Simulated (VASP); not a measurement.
Hf3AlN4:

```
CELL_PARAMETERS angstrom
-2.43622 2.43622 4.87244
2.43622 -2.43622 4.87244
2.43622 2.43622 -4.87244
ATOMIC_POSITIONS crystal
Hf 0.75000 0.25000 0.50000
Hf 0.25000 0.75000 0.50000
Hf 0.50000 0.50000 0.00000
Al 0.00000 0.00000 0.00000
N 0.50000 0.00000 0.50000
N 0.00000 0.50000 0.50000
N 0.25000 0.25000 0.00000
N 0.75000 0.75000 0.00000
```

```yaml
Program: VASP 6.6.1
Task: relaxation of cell and atoms
Functional: PBE
Potentials_or_basis: VASP PAW PBE potentials, release 64 (Hf_pv, Al, N)
Cutoff: 600 eV
k_mesh: 6 × 6 × 6
Occupations: gaussian, width 0.1 eV
Spin: no spin polarisation
```

At the start: pressure -35.0 GPa; volume 14.46 Å³/atom.

How do energy, volume and symmetry change on relaxing?

Over 11 steps the energy falls by 502.9 meV/atom and the volume is 11.07 Å³/atom (-23.4 %); space group I4/mmm (No. 139, to 0.1 Å) before and after.

The path:
| step | energy change (eV) | largest force (eV/Å) | pressure (GPa) | volume (Å³) |
| --- | --- | --- | --- | --- |
| 1 | 0.0000 | 0.1341 | -35.02 | 115.68 |
| 2 | 1.2951 | 3.7761 | 101.01 | 70.42 |
| 3 | -3.5652 | 1.7951 | -2.99 | 90.85 |
| 4 | -3.5756 | 1.8746 | -0.86 | 90.01 |
| 5 | -3.5765 | 1.9203 | 0.39 | 89.54 |
| 6 | -3.8472 | 1.2923 | 1.55 | 88.46 |
| 7 | -3.9929 | 0.0566 | 4.97 | 87.00 |
| 8 | -3.9320 | 0.4798 | -7.49 | 91.51 |
| 9 | -4.0212 | 0.1432 | 0.11 | 88.58 |
| 10 | -4.0212 | 0.1390 | 0.21 | 88.55 |
| 11 | -4.0233 | 0.0334 | 0.16 | 88.57 |

Final structure:
```cif
data_structure
_symmetry_space_group_name_H-M 'P 1'
_symmetry_Int_Tables_number 1
_cell_length_a 5.4409
_cell_length_b 5.4409
_cell_length_c 5.4409
_cell_angle_alpha 131.460
_cell_angle_beta 131.460
_cell_angle_gamma 71.082
_cell_volume 88.57
loop_
_atom_site_label
_atom_site_type_symbol
_atom_site_fract_x
_atom_site_fract_y
_atom_site_fract_z
_atom_site_occupancy
Hf1 Hf 0.75000 0.25000 0.50000 1
Hf2 Hf 0.25000 0.75000 0.50000 1
Hf3 Hf 0.50000 0.50000 0.00000 1
Al1 Al 0.00000 0.00000 0.00000 1
N1 N 0.50000 0.00000 0.50000 1
N2 N 0.00000 0.50000 0.50000 1
N3 N 0.22684 0.22684 0.00000 1
N4 N 0.77316 0.77316 0.00000 1
```

Caveat: the volume moved by over 15 % at a fixed basis, so the end points are rough; an odd number of electrons without spin polarisation forces a metal; a magnetic or distorted state may lie lower.

Timing: the PBE cell relaxation behind this (8 atoms in its input) needed 8.9 min (wall time) on one MPI rank of Intel Xeon 6975P-C (Granite Rapids). Launch command: `mpirun -np 1 vasp_std > vasp.out`. The host was shared with other jobs, which can slow a run.
